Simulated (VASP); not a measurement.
**Ni: single point with LDA**

The system is Ni.

```
CELL_PARAMETERS angstrom
0.00000 1.71219 1.71219
1.71219 0.00000 1.71219
1.71219 1.71219 0.00000
ATOMIC_POSITIONS crystal
Ni 0.00000 0.00000 0.00000
```

```json
{
 "Program": "VASP 6.6.1",
 "Task": "single point",
 "Functional": "LDA",
 "Potentials or basis": "VASP PAW LDA potentials, release 64 (Ni)",
 "Cutoff": "600 eV",
 "k mesh": "20 × 20 × 20",
 "Occupations": "gaussian, width 0.1 eV",
 "Spin": "collinear spin, ferromagnetic start",
 "Starting moments": "[0.78] μB",
 "Dipole correction": "no",
 "Further INCAR settings": "ALGO = Normal; EDIFF = 1e-06; NBANDS = 15"
}
```

| Item | Value |
| --- | --- |
| Pressure | -0.3 GPa |
| Net moment | 0.60 μB per cell |
| Site moments | Ni +0.60 μB |
| Valence electrons inside the program's atomic spheres | Ni 9.47 |

Levels at points of the mesh, in eV from the Fermi level:
Spin up:
| k point | band 3 | band 4 | band 5 | band 6 | band 7 | band 8 |
| --- | --- | --- | --- | --- | --- | --- |
| (0.00, 0.00, 0.00) | -2.57 | -2.57 | -1.27 | -1.27 | 24.45 | 28.85 |
| (0.50, 0.00, 0.00) | -2.58 | -0.49 | -0.49 | -0.40 | 6.32 | 22.94 |
| (0.50, 0.50, 0.00) | -0.46 | -0.32 | -0.32 | 2.51 | 10.02 | 15.54 |
Spin down:
```
           k point  band 2  band 3  band 4  band 5  band 6  band 7  band 8  band 9
(0.00, 0.00, 0.00)   -1.95   -1.95   -1.95   -0.71   -0.71   24.44   28.90   28.90
(0.50, 0.00, 0.00)   -2.03   -2.03   -0.37    0.16    0.16    6.70   22.92   26.11
(0.50, 0.50, 0.00)   -4.07    0.13    0.39    0.39    2.56   10.31   15.61   15.61
```

It took 76 s on 1 thread of Intel(R) Xeon(R) Processor (Emerald Rapids) (shared host), peak memory 0.18 GiB.
